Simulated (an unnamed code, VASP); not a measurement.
## CdSe in VASP and in the unnamed code

```
CELL_PARAMETERS angstrom
4.38152 0.00000 0.00000
0.00000 6.19640 0.00000
0.00000 0.00000 31.52607
ATOMIC_POSITIONS crystal
Cd 0.00000 0.00000 0.22204
Cd 0.50000 0.50000 0.29153
Cd 0.00000 0.00000 0.36102
Cd 0.50000 0.50000 0.43051
Cd 0.00000 0.00000 0.50000
Cd 0.50000 0.50000 0.56949
Cd 0.00000 0.00000 0.63898
Cd 0.50000 0.50000 0.70847
Cd 0.00000 0.00000 0.77796
Se 0.50000 0.25000 0.22204
Se 0.00000 0.75000 0.29153
Se 0.50000 0.25000 0.36102
Se 0.00000 0.75000 0.43051
Se 0.50000 0.25000 0.50000
Se 0.00000 0.75000 0.56949
Se 0.50000 0.25000 0.63898
Se 0.00000 0.75000 0.70847
Se 0.50000 0.25000 0.77796
```

Alike in both runs: task single point; functional PBE; k mesh 6 × 4 × 1; occupations gaussian, width 0.03 eV; no spin polarisation.

|  | VASP | unnamed code |
| --- | --- | --- |
| version | VASP 6.6.1 | unnamed code |
| potentials or method | VASP PAW PBE potentials, release 64 (Cd, Se), cutoff 520 eV | scalar-relativistic, plane waves, PAW |
| valence electrons in the cell | 162 | 324 |

VASP gave:

```
gap on the k mesh at the Fermi level (eV) : 0.67
least direct gap on the mesh (eV)         : 0.67
rms of the force components (eV/Å)        : 0.278
```

Q: What did the unnamed code give for the same quantities?

A: gap on the k mesh at the Fermi level (eV): 0.67; least direct gap on the mesh (eV): 0.67; rms of the force components (eV/Å): 0.279.

VASP's potentials hold 162 valence electrons a cell and the unnamed code's 324, so a difference there can come from the potentials and not from the codes. The unnamed code's warnings: xc potential rough in thin density.

Time and hardware:

- unnamed code: 59 s of wall time on 4 threads of an Intel Xeon Platinum 8259CL (Skylake/Cascade Lake), started by `dft run input.yaml --threads 4 --pin off --max-ram 10240MiB --backend cpu --events-out ev --progress --plain --runs-dir out`.

Each time is that of a single run on a shared host, so it is rough. A time includes anything else that the run computed. The unnamed code was a development build.
